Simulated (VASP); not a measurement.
# SiSnSeS2 (I-4m2) in VASP: further runs

The runs below take SiSnSeS2 through single point, with PBE.

Program: VASP 6.6.1. These are calculated values, not measurements. Logs are shortened: lines on timing, memory, paths and dates and some standing lists are left out, and cuts for length are marked.

## (1) The cell of the first run

It takes space group I-4m2 (No. 119, tetragonal). Conventional cell: a = 4.679 Å, b = 4.679 Å, c = 10.167 Å, α = 90.00°, β = 90.00°, γ = 90.00°. Si (site symmetry -4m2) has 4 S at 2.54 Å and 4 Sn at 3.31 Å and 4 Se at 3.45 Å within 3.5 Å. Sn (site symmetry -4m2) has 4 S at 2.54 Å and 4 Si at 3.31 Å and 4 Se at 3.45 Å within 3.5 Å. Within 4.7 Å of Se (site symmetry -4m2) lie 4 Si at 3.45 Å and 4 Sn at 3.45 Å and 10 S at 3.53 to 3.65 Å and 4 Se at 4.68 Å. Within 3.7 Å of S (site symmetry 2mm) lie 2 Si at 2.54 Å and 2 Sn at 2.54 Å and 1 S at 3.10 Å and 5 Se at 3.53 to 3.65 Å.

The cell was generated, and may not be a known phase.

## (2) Single point, PBE

INCAR reads:

```
  PREC = Accurate
  ENCUT = 500
  EDIFF = 1E-6
  ISMEAR = 0
  SIGMA = 0.15
  LREAL = False
  LASPH = True
  NELM = 120
  ALGO = Normal
  ISIF = 2
  LWAVE = False
  LCHARG = False
  GGA = PE
  NBANDS = 26
  GGA_COMPAT = False
```

KPOINTS reads:

```
Automatic mesh
0
Gamma
  4 4 4
```

POSCAR reads:

```
SiSnSeS2
1.0
   -2.3393790822      2.3393790822      5.0832915322
    2.3393790822     -2.3393790822      5.0832915322
    2.3393790822      2.3393790822     -5.0832915322
Si Sn Se S
1 1 1 2
Direct
    0.2500000000      0.7500000000      0.5000000000
    0.7500000000      0.2500000000      0.5000000000
    0.0000000000      0.0000000000      0.0000000000
    0.6525759897      0.6525759897      0.0000000000
    0.3474240103      0.3474240103      0.0000000000
```

Potentials or basis: VASP PAW PBE potentials, release 64 (Si, Sn_d, Se, S).

On the command line:

```bash
> cat potpaw_PBE.64/Si/POTCAR potpaw_PBE.64/Sn_d/POTCAR potpaw_PBE.64/Se/POTCAR potpaw_PBE.64/S/POTCAR > POTCAR
> mpirun -np 1 vasp_std > vasp.out
```

OUTCAR:

```text
PREC = Accurate
   ENCUT = 500
   EDIFF = 1E-6
   ISMEAR = 0
   LREAL = False
   LASPH = True
   NELM = 120
   ISIF = 2
   GGA = PE

 ion  position               nearest neighbor table
   1  0.250  0.750  0.500-   5 2.54   4 2.54   5 2.54   4 2.54   2 3.31   2 3.31   2 3.31   2 3.31

   2  0.750  0.250  0.500-   5 2.54   4 2.54   5 2.54   4 2.54   1 3.31   1 3.31   1 3.31   1 3.31

   3  0.000  0.000  0.000-
   4  0.653  0.653  0.000-   1 2.54   2 2.54   1 2.54   2 2.54
   5  0.347  0.347  0.000-   1 2.54   2 2.54   1 2.54   2 2.54

  LATTYP: Found a body centered tetragonal cell.
 ALAT       =     4.6787581644
 C/A-ratio  =     2.1729233927

  Lattice vectors:

 A1 = (  -2.3393790822,   2.3393790822,   5.0832915322)
 A2 = (   2.3393790822,  -2.3393790822,   5.0832915322)
 A3 = (   2.3393790822,   2.3393790822,  -5.0832915322)

Analysis of symmetry for initial positions (statically):
=====================================================================
 Subroutine PRICEL returns:
 Original cell was already a primitive cell.

 Routine SETGRP: Setting up the symmetry group for a
 body centered tetragonal supercell.

 Subroutine GETGRP returns: Found  8 space group operations
 (whereof  8 operations were pure point group operations)
 out of a pool of 16 trial point group operations.

The static configuration has the point symmetry D_2d.

Analysis of symmetry for dynamics (positions and initial velocities):
=====================================================================
 Subroutine PRICEL returns:
 Original cell was already a primitive cell.

 Routine SETGRP: Setting up the symmetry group for a
 body centered tetragonal supercell.

 Subroutine GETGRP returns: Found  8 space group operations
 (whereof  8 operations were pure point group operations)
 out of a pool of 16 trial point group operations.

The dynamic configuration has the point symmetry D_2d.

 Subroutine INISYM returns: Found  8 space group operations
 (whereof  8 operations are pure point group operations),
 and found     1 'primitive' translations

----------------------------------------------------------------------------------------

                                     Primitive cell

  volume of cell :     111.2772

  direct lattice vectors                    reciprocal lattice vectors
    -2.339379082  2.339379082  5.083291532     0.000000000  0.213731927  0.098361465
     2.339379082 -2.339379082  5.083291532     0.213731927  0.000000000  0.098361465
     2.339379082  2.339379082 -5.083291532     0.213731927  0.213731927  0.000000000

  length of vectors
     6.065083823  6.065083823  6.065083823     0.235279227  0.235279227  0.302262590

  position of ions in fractional coordinates (direct lattice)
     0.250000000  0.750000000  0.500000000
     0.750000000  0.250000000  0.500000000
     0.000000000  0.000000000  0.000000000
     0.652575990  0.652575990  0.000000000
     0.347424010  0.347424010  0.000000000

  ion indices of the primitive-cell ions
   primitive index   ion index
                 1           1
                 2           2
                 3           3
                 4           4
                 5           5

----------------------------------------------------------------------------------------

 KPOINTS: Automatic mesh

Automatic generation of k-mesh.
 Grid dimensions read from file:
 generate k-points for:    4    4    4

 Generating k-lattice:

  Cartesian coordinates                     Fractional coordinates (reciprocal lattice)
     0.000000000  0.053432982  0.024590366     0.250000000  0.000000000 -0.000000000
     0.053432982  0.000000000  0.024590366     0.000000000  0.250000000 -0.000000000
     0.053432982  0.053432982  0.000000000     0.000000000  0.000000000  0.250000000

  Length of vectors
     0.058819807  0.058819807  0.075565648

  Shift w.r.t. Gamma in fractional coordinates (k-lattice)
     0.000000000  0.000000000  0.000000000

 Subroutine IBZKPT returns following result:
 ===========================================

 Found     13 irreducible k-points:

 Following reciprocal coordinates:
            Coordinates               Weight
  0.000000  0.000000  0.000000      1.000000
  0.250000  0.000000 -0.000000      8.000000
  0.500000  0.000000 -0.000000      4.000000
  0.250000  0.250000 -0.000000      8.000000
  0.500000  0.250000 -0.000000     16.000000
 -0.250000  0.250000  0.000000      4.000000
  0.500000  0.500000 -0.000000      2.000000
  0.250000  0.250000  0.250000      2.000000
 -0.250000  0.250000  0.250000      4.000000
  0.500000  0.500000  0.250000      4.000000
 -0.250000  0.500000  0.250000      8.000000
 -0.250000 -0.250000  0.250000      2.000000
  0.500000  0.500000  0.500000      1.000000
   k-points           NKPTS =     13   k-points in BZ     NKDIM =     13   number of bands    NBANDS=     26
   number of dos      NEDOS =    301   number of ions     NIONS =      5
   total plane-waves  NPLWV = 110592
   dimension x,y,z NGX =    48 NGY =   48 NGZ =   48
   dimension x,y,z NGXF=    96 NGYF=   96 NGZF=   96
   ions per type =               1   1   1   2
   NGX,Y,Z   is equivalent  to a cutoff of  13.16, 13.16, 13.16 a.u.
   NGXF,Y,Z  is equivalent  to a cutoff of  26.31, 26.31, 26.31 a.u.
 SYSTEM =  unknown system
   PREC   = accura    normal or accurate (medium, high low for compatibility)
   ISTART =      0    job   : 0-new  1-cont  2-samecut
   ICHARG =      2    charge: 1-file 2-atom 10-const
   ISPIN  =      1    spin polarized calculation?
   LNONCOLLINEAR =      F non collinear calculations
   LSORBIT =      F    spin-orbit coupling
   LASPH  =      T    aspherical Exc in radial PAW
   ENCUT  =  500.0 eV  36.75 Ry    6.06 a.u.  11.06 11.06 11.06*2*pi/ulx,y,z
   NELM   =    120;   NELMIN=  2; NELMDL= -5     # of ELM steps
   EDIFF  = 0.1E-05   stopping-criterion for ELM
   LREAL  =      F    real-space projection
   EDIFFG = 0.1E-04   stopping-criterion for IOM
   NSW    =      0    number of steps for IOM
   IBRION =     -1    ionic relax: 0-MD 1-quasi-New 2-CG
   NFREE  =      0    steps in history (QN), initial steepest desc. (CG)
   ISIF   =      2    stress and relaxation
   ISYM   =      2    0-nonsym 1-usesym 2-fastsym
   POTIM  = 0.5000    time-step for ionic-motion
   TEBEG  =    0.0;   TEEND  =   0.0 temperature during run
   PSTRESS=    0.0 pullay stress
   NELECT =      36.0000    total number of electrons
   NUPDOWN=      -1.0000    fix difference up-down
   EMIN   =  10.00;   EMAX   =-10.00  energy-range for DOS
   EFERMI =   0.00;   METHOD = LEGACY
   ISMEAR =     0;   SIGMA  =   0.15  broadening in eV -4-tet -1-fermi 0-gaus
   EFERMI_NEDOS =   21; number of points for ismear=-14 and -15
   IALGO  =     38    algorithm
   IMIX   =      4    mixing-type and parameters
     AMIX     =   0.40;   BMIX     =  1.00
     AMIX_MAG =   1.60;   BMIX_MAG =  1.00
  volume/ion in A,a.u.               =      22.26       150.19
  Fermi-wavevector in a.u.,A,eV,Ry     =   1.123846  2.123762 17.184574  1.263031
  Thomas-Fermi vector in A             =   2.260515
   LORBIT       =      0    0 simple, 1 ext, 2 COOP (PROOUT), +10 PAW based schemes
   GGA     = PE    functional components
   LHFCALC =     F    Hartree Fock is set to
   AEXX    =    0.0000 exact exchange contribution
   IVDW    =     0    specifies the selected vdW correction
   LEPSILON=     F    determine dielectric tensor
   LRPA    =     F    only Hartree local field effects (RPA)
 non-spin polarized calculation
 Gauss-broadening in eV      SIGMA  =   0.15
  energy-cutoff  :      500.00
  volume of cell :      111.28
 maximum number of plane-waves:      2845
 NGX is ok and might be reduce to    48
   NGX = 23   NGY = 23   NGZ = 23

 number of electron      35.9999997 magnetization

 Free energy of the ion-electron system (eV)
  ---------------------------------------------------
  ext. energy  EPLUGINS =         0.00000000
  ---------------------------------------------------
  free energy    TOTEN  =       -19.82377983 eV

  energy without entropy =      -19.79543257  energy(sigma->0) =      -19.80960620

 E-fermi :   5.4992     XC(G=0):  -9.7909

 val. band max:        5.4503208385   @ k =   0.5000   0.2500  -0.0000
 cond. band min:       5.5011761424   @ k =  -0.2500  -0.2500   0.2500
 fundamental gap:      0.0508553039
 Fermi energy:         5.4991635003

 k-point     1 :       0.0000    0.0000    0.0000
  band No.  band energies     occupation
      1     -16.5578      2.00000
      2     -16.4934      2.00000
      3     -16.4933      2.00000
      4     -16.4933      2.00000
      5     -16.4650      2.00000
      6      -9.5234      2.00000
[... 18 lines left out ...]
     25      11.1555      0.00000
     26      11.1555      0.00000

 k-point     2 :       0.2500    0.0000   -0.0000
  band No.  band energies     occupation
      1     -16.5487      2.00000
      2     -16.4991      2.00000
      3     -16.4931      2.00000
      4     -16.4882      2.00000
      5     -16.4666      2.00000
      6      -9.2120      2.00000
[... 18 lines left out ...]
     25      11.0767      0.00000
     26      12.2821      0.00000

 k-point     3 :       0.5000    0.0000   -0.0000
  band No.  band energies     occupation
      1     -16.5397      2.00000
      2     -16.5037      2.00000
      3     -16.4929      2.00000
      4     -16.4842      2.00000
      5     -16.4683      2.00000
      6      -8.5350      2.00000
[... 253 lines left out ...]
 k-point    12 :      -0.2500   -0.2500    0.2500
  band No.  band energies     occupation
      1     -16.5581      2.00000
      2     -16.4934      2.00000
      3     -16.4932      2.00000
      4     -16.4932      2.00000
      5     -16.4649      2.00000
      6      -9.3822      2.00000
[... 18 lines left out ...]
     25      10.6342      0.00000
     26      10.6342      0.00000

 k-point    13 :       0.5000    0.5000    0.5000
  band No.  band energies     occupation
      1     -16.5584      2.00000
      2     -16.4934      2.00000
      3     -16.4930      2.00000
      4     -16.4930      2.00000
      5     -16.4649      2.00000
      6      -9.1998      2.00000
[... 18 lines left out ...]
     25       9.8824      0.00000
     26      10.2061      0.00000

------------------------ aborting loop because EDIFF is reached ----------------------------------------

  FORCE on cell =-STRESS in cart. coord.  units (eV):
  Direction    XX          YY          ZZ          XY          YZ          ZX
  --------------------------------------------------------------------------------------
  -------------------------------------------------------------------------------------
  Total        0.3399398      0.3399398     -0.5061169      0.0000000      0.0000000      0.0000000
  in kB        4.8944776      4.8944776     -7.2871078      0.0000000      0.0000000      0.0000000
  external PRESSURE =       0.8339492 kB  Pullay stress =       0.0000000 kB

 VOLUME and BASIS-vectors are now :
 -----------------------------------------------------------------------------
  energy-cutoff  :      500.00
  volume of cell :      111.28
      direct lattice vectors                 reciprocal lattice vectors
    -2.339379082  2.339379082  5.083291532     0.000000000  0.213731927  0.098361465
     2.339379082 -2.339379082  5.083291532     0.213731927  0.000000000  0.098361465
     2.339379082  2.339379082 -5.083291532     0.213731927  0.213731927  0.000000000

 POSITION                                       TOTAL-FORCE (eV/Angst)
 -----------------------------------------------------------------------------------
      2.33938      0.00000      2.54165         0.000000      0.000000      0.000000
      0.00000      2.33938      2.54165         0.000000      0.000000      0.000000
      0.00000      0.00000      0.00000         0.000000      0.000000      0.000000
      0.00000      0.00000      6.63447        -0.000000     -0.000000      0.017205
      0.00000      0.00000      3.53212         0.000000      0.000000     -0.017205
 -----------------------------------------------------------------------------------
    total drift:                               -0.000000      0.000000      0.000000

  FREE ENERGIE OF THE ION-ELECTRON SYSTEM (eV)
  ---------------------------------------------------
  free  energy   TOTEN  =       -19.8237798297 eV

  energy  without entropy=      -19.7954325741  energy(sigma->0) =      -19.80960620
```

Wall time 63 s (1 thread of Intel Xeon 8259CL, shared host); peak memory 0.34 GiB.

Results:

| Property | Result |
| --- | --- |
| Free energy | -19.8238 eV |
| Pressure | 0.1 GPa |
| Largest force | 0.017 eV/Å |
| Band gap on the k mesh | zero (bands 18 and 19 overlap by 1.59 eV) |

Forces in eV/Å, atoms in the order of the input:
```
Si   0.000  0.000  0.000
Sn   0.000  0.000  0.000
Se   0.000  0.000  0.000
S    0.000  0.000  0.017
S    0.000  0.000 -0.017
```

Caveat: the k points lie up to 0.37 Å⁻¹ apart, too coarse for converged energies and pressures of a metal; spin-orbit coupling is left out, which moves the levels of the heavy elements.

## (3) Single point, PBE

INCAR reads:

```
SYSTEM = SiSnSeS2
PREC     = Accurate       ! precision mode
ENCUT    = 500            ! plane-wave cutoff, eV
EDIFF    = 1E-6           ! SCF threshold, eV
ISMEAR   = 0              ! smearing method
SIGMA    = 0.15           ! smearing width, eV
LREAL    = .FALSE.        ! projectors in reciprocal space
LASPH    = .TRUE.         ! aspherical terms in the spheres
NELM     = 120            ! most SCF steps
ALGO     = Normal         ! electronic algorithm
ISIF     = 2              ! what is computed and relaxed
LWAVE    = .FALSE.        ! write WAVECAR
LCHARG   = .TRUE.         ! write CHGCAR
GGA      = PE             ! functional
LELF     = .TRUE.         ! ELF
LVHAR    = .TRUE.       
NBANDS   = 26             ! bands
GGA_COMPAT= .FALSE.
```

KPOINTS reads:

```
regular mesh
0
G
  4 4 4
  0 0 0
```

POSCAR reads:

```
SiSnSeS2
1.0
   -2.3528989824      2.3528989824      5.0243052818
    2.3528989824     -2.3528989824      5.0243052818
    2.3528989824      2.3528989824     -5.0243052818
Si Sn Se S
1 1 1 2
Direct
    0.7500000000      0.2500000000      0.5000000000
    0.2500000000      0.7500000000      0.5000000000
    0.0000000000      0.0000000000      0.0000000000
    0.6524218871      0.6524218871      0.0000000000
    0.3475781129      0.3475781129      0.0000000000
```

Potentials or basis: VASP PAW PBE potentials, release 64 (Si, Sn_d, Se, S).

On the command line:

```bash
> cat potpaw_PBE.64/Si/POTCAR potpaw_PBE.64/Sn_d/POTCAR potpaw_PBE.64/Se/POTCAR potpaw_PBE.64/S/POTCAR > POTCAR
> mpirun -np 1 vasp_std > vasp.out
```

Wall time 69 s (1 thread of Intel Xeon 8259CL, shared host); peak memory 0.33 GiB.

The run converged. Its results:

* Free energy: -19.8273 eV
* Pressure: -0.2 GPa
* Largest force: 0.049 eV/Å
* Band gap on the k mesh: zero (bands 18 and 19 overlap by 1.58 eV)

Forces on the atoms (eV/Å):
```
Si   0.000  0.000  0.000
Sn   0.000  0.000  0.000
Se   0.000  0.000  0.000
S    0.000  0.000  0.049
S    0.000  0.000 -0.049
```

Stress tensor (GPa, compression positive):
```
-0.25  0.00  0.00
 0.00 -0.25  0.00
 0.00  0.00  0.02
```

Levels at points of the mesh, in eV from the Fermi level:
```
           k point  band 16  band 17  band 18  band 19  band 20  band 21
(0.00, 0.00, 0.00)    -1.55    -0.97    -0.97     0.01     0.45     3.58
(0.50, 0.00, 0.00)    -1.70    -0.99    -0.98     0.42     2.29     2.35
(0.50, 0.50, 0.00)    -0.71    -0.26     1.24     1.87     1.98     2.68
(0.50, 0.50, 0.50)    -0.78    -0.36    -0.36     0.23     0.64     1.57
```

Caveat: the k points lie up to 0.37 Å⁻¹ apart, too coarse for converged energies and pressures of a metal; spin-orbit coupling is left out, which moves the levels of the heavy elements.

[end of part 1 of 2]

The gap in the log of VASP goes by the Fermi energy; the results here count the filled bands.